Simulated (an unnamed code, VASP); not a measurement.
Two plane-wave programs on Rh

```
Rh
1.0
     0.00000    1.89000    1.79550
     1.89000    0.00000    1.79550
     1.89000    1.89000    0.00000
Rh
1
Cartesian
  0.0000 0.0000 0.0000
```

Change from the starting cell: strain +0.000 along x and y, -0.050 along z, atoms carried along.

Alike in both runs: task single point; functional PBEsol; k mesh 28 × 28 × 28; occupations gaussian, width 0.15 eV; no spin polarisation.

```csv
,VASP,unnamed code
version,VASP 6.6.1,unnamed code
potentials or method,"VASP PAW PBE potentials, release 64 (Rh_pv)","scalar-relativistic, plane waves, PAW"
plane-wave cutoff (eV),520,420
valence electrons in the cell,15,17
```

|  | VASP | unnamed code | unnamed code less VASP |
| --- | --- | --- | --- |
| gap on the k mesh at the Fermi level (eV) | none | none | - |
| pressure (GPa) | 17.7 | 17.8 | +0.14 |
| traceless stress, the component that is largest in VASP (GPa) | 9.73 | 9.75 | +0.014 |

VASP's potentials were made for PBE, not for PBEsol. A gap of «none» marks a metal or a gap that the smearing closes. The functional is the same, so the differences come from potentials, cutoffs and numerics. VASP's potentials hold 15 valence electrons a cell and the unnamed code's 17, so a difference there can come from the potentials and not from the codes.

Cost of the runs:

|  | VASP | unnamed code |
| --- | --- | --- |
| wall time | not given | 7 s |
| run on | 1 core | 2 threads |
| processor | Intel Xeon Platinum 8488C (Sapphire Rapids) | Arm Neoverse V2 |
| launch command | `mpirun -np 1 vasp_std > vasp.out` | `dft run input.yaml --threads 2 --pin off --max-ram 5120MiB --backend cpu --events-out ev --progress --plain --runs-dir out` |

Each run was timed once on a host shared with other jobs, which can slow it. A time includes anything else that the run computed. The unnamed code was a development build. These times show the scale of the cost.
